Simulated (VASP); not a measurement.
A run of VASP 6.6.1 is set up as follows.

File INCAR:

```
ALGO = Normal
EDIFF = 1E-6
ENCUT = 520
GGA = PE
ISIF = 2
ISMEAR = -1
LASPH = T
LCHARG = T
LELF = T
LREAL = F
LVHAR = T
LWAVE = F
NBANDS = 10
NELM = 80
PREC = Accurate
SIGMA = 0.06122561905347299
```

The input KPOINTS:

```
k-points
0
Gamma
  56 56 56
```

File POSCAR:

```
F
1.0
   -1.3517709543      1.3517709543      1.3517709543
    1.3517709543     -1.3517709543      1.3517709543
    1.3517709543      1.3517709543     -1.3517709543
F
1
Direct
    0.0000000000      0.0000000000      0.0000000000
```

Potentials or basis: VASP PAW PBE potentials, release 64 (F).

Command:

```console
$ cat potpaw_PBE.64/F/POTCAR > POTCAR
$ mpirun -np 1 vasp_std > vasp.out
```

**Question.** Estimate the pressure.

**Answer.** 0.5 GPa.

**Question.** Estimate the band gap on the k mesh.

**Answer.** Zero (an odd number of electrons rules out a gap without spin polarisation).

Caveat: the nearest neighbours stand farther apart than a usual bond; an odd number of electrons without spin polarisation forces a metal; a magnetic or distorted state may lie lower.

Cost: the PBE single point behind this needed 2.1 min of wall time on one MPI rank of Intel Xeon 6975P-C (Granite Rapids). The host was shared, so the time is rough.
